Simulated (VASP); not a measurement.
# MnS (Pm-3m) in VASP: further runs, part 2 of 2

VASP 6.6.1.

## Step 4: Single point, PBEsol+D3(BJ)+U, collinear spin, ferromagnetic start

File INCAR:

```
ALGO = Normal
EDIFF = 1E-6
ENCUT = 500
GGA = PS
GGA_COMPAT = False
ISIF = 2
ISMEAR = -1
ISPIN = 2
IVDW = 12
LASPH = True
LCHARG = True
LDAU = True
LDAUJ = 0 0
LDAUL = 2 -1
LDAUPRINT = 1
LDAUTYPE = 2
LDAUU = 3 0
LELF = True
LMAXMIX = 4
LORBIT = 11
LREAL = False
LVHAR = True
LWAVE = False
MAGMOM = 2.8 0
NBANDS = 20
NELM = 200
PREC = Accurate
SIGMA = 0.05
```

File KPOINTS:

```
k-points
0
Gamma
  9 9 9
```

File POSCAR:

```
MnS
1.0
    3.0990400000      0.0000000000      0.0000000000
    0.0000000000      3.0990400000      0.0000000000
    0.0000000000      0.0000000000      3.0990400000
Mn S
1 1
Direct
    0.5000000000      0.5000000000      0.5000000000
    0.0000000000      0.0000000000      0.0000000000
```

Potentials or basis: VASP PAW PBE potentials, release 64 (Mn_pv, S).

Launch:

```sh
> cat potpaw_PBE.64/Mn_pv/POTCAR potpaw_PBE.64/S/POTCAR > POTCAR
> mpirun -np 1 vasp_std > vasp.out
```

OUTCAR:

```text
EDIFF = 1E-6
   ENCUT = 500
   GGA = PS
   ISIF = 2
   ISMEAR = -1
   ISPIN = 2
   IVDW = 12
   LASPH = True
   LORBIT = 11
   LREAL = False
   NELM = 200
   PREC = Accurate
 IVDW          = 12

 ion  position               nearest neighbor table
   1  0.500  0.500  0.500-   2 2.68   2 2.68   2 2.68   2 2.68   2 2.68   2 2.68   2 2.68   2 2.68

   2  0.000  0.000  0.000-   1 2.68   1 2.68   1 2.68   1 2.68   1 2.68   1 2.68   1 2.68   1 2.68

  LATTYP: Found a simple cubic cell.
 ALAT       =     3.0990400000

  Lattice vectors:

 A1 = (   3.0990400000,   0.0000000000,   0.0000000000)
 A2 = (   0.0000000000,   3.0990400000,   0.0000000000)
 A3 = (   0.0000000000,   0.0000000000,   3.0990400000)

Analysis of symmetry for initial positions (statically):
=====================================================================
 Subroutine PRICEL returns:
 Original cell was already a primitive cell.

 Routine SETGRP: Setting up the symmetry group for a
 simple cubic supercell.

[... 233 lines left out ...]
      6       3.1579      1.00000
[... 1097 lines left out ...]
     19      25.8120      0.00000
     20      25.9875      0.00000

 [... further k-points ...]

------------------------ aborting loop because EDIFF is reached ----------------------------------------

 Edisp (eV)   -0.58054

 E8    (eV) :    -0.3638

  FORCE on cell =-STRESS in cart. coord.  units (eV):
  Direction    XX          YY          ZZ          XY          YZ          ZX
  --------------------------------------------------------------------------------------
  -------------------------------------------------------------------------------------
  Total       1.14309     1.14309     1.14309     0.00000    -0.00000     0.00000
  in kB      61.53328    61.53328    61.53328     0.00000    -0.00000     0.00000
  external pressure =       61.53 kB  Pullay stress =        0.00 kB

 VOLUME and BASIS-vectors are now :
 -----------------------------------------------------------------------------
  energy-cutoff  :      500.00
  volume of cell :       29.76
      direct lattice vectors                 reciprocal lattice vectors
     3.099040000  0.000000000  0.000000000     0.322680572  0.000000000  0.000000000
     0.000000000  3.099040000  0.000000000     0.000000000  0.322680572  0.000000000
     0.000000000  0.000000000  3.099040000     0.000000000  0.000000000  0.322680572

 POSITION                                       TOTAL-FORCE (eV/Angst)
 -----------------------------------------------------------------------------------
      1.54952      1.54952      1.54952         0.000000      0.000000      0.000000
      0.00000      0.00000      0.00000         0.000000      0.000000      0.000000
 -----------------------------------------------------------------------------------
    total drift:                                0.000000      0.000000     -0.000000

  FREE ENERGIE OF THE ION-ELECTRON SYSTEM (eV)
  ---------------------------------------------------
  free  energy   TOTEN  =       -13.4028973965 eV

  energy  without entropy=      -13.3943378617  energy(sigma->0) =      -13.39861763

 total charge

# of ion       s       p       d       tot
------------------------------------------
    1        0.224   6.180   4.946  11.349
    2        1.352   2.375   0.000   3.727
--------------------------------------------------
tot          1.576   8.555   4.946  15.077

 magnetization (x)

# of ion       s       p       d       tot
------------------------------------------
    1        0.015   0.037   4.308   4.360
    2        0.027   0.038   0.000   0.065
--------------------------------------------------
tot          0.042   0.075   4.308   4.425
```

stdout:

```text
POSCAR found type information on POSCAR MnS
 POSCAR found :  2 types and       2 ions
 scaLAPACK will be used
 -----------------------------------------------------------------------------
|                                                                             |
|                                                                             |
|     You enforced a specific xc type in the INCAR file but a different       |
|     I HOPE YOU KNOW WHAT YOU ARE DOING!                                     |
|                                                                             |
 -----------------------------------------------------------------------------

 LDA part: xc-table for (Slater+PW92), standard interpolation
 POSCAR, INCAR and KPOINTS ok, starting setup
 FFT: planning ... GRIDC
 FFT: planning ... GRID_SOFT
 FFT: planning ... GRID
 WAVECAR not read
 entering main loop
```

Run time: 28 s. Hardware: 1 thread of Intel Xeon 8481C, shared host; peak memory 0.18 GiB.

What came out:

| Property | Result |
| --- | --- |
| Free energy | -13.4029 eV |
| Pressure | 6.2 GPa |
| Net moment | 4.66 μB per cell |
| Site moments | Mn +4.36; S +0.07 μB |
| Valence electrons inside the program's atomic spheres | Mn 11.35; S 3.73 |
| Dispersion energy per atom | -0.290 eV |

Eigenvalues of the final occupation matrices:
```tsv
site	spin	trace	eigenvalues
site 1 d	1	4.64	0.92 0.92 0.94 0.94 0.94
site 1 d	2	0.32	0.05 0.05 0.07 0.07 0.07
```

Caveat: three body term missing; the cell stands under pressure; the PAW data sets were made with another functional, which shifts forces and pressure a little; a cell with one magnetic atom can't hold antiferromagnetic order, which such compounds often take.

## Step 5: The runs side by side

```csv
U,gap on the mesh (eV),pressure (GPa),moment (μB)
Mn d U = 4.5 eV,none,9.8,4.79
Mn d U = 1.5 eV,none,0.4,4.41
Mn d U = 3.0 eV,none,6.2,4.66
```

Alike in all rows: task single point; level PBEsol+D3(BJ)+U; potentials or basis VASP PAW PBE potentials, release 64 (Mn_pv, S); spin collinear, ferromagnetic start; cell as given; k mesh 9 × 9 × 9; cutoff (eV) 500; smearing fermi-dirac 0.05 eV.

Caveats: three body term missing; the PAW data sets were made with another functional, which shifts forces and pressure a little; a cell with one magnetic atom can't hold antiferromagnetic order, which such compounds often take; the cell stands under pressure (at least some runs).

Total energies depend on the potentials used, so only differences within one code and one set of settings carry meaning.
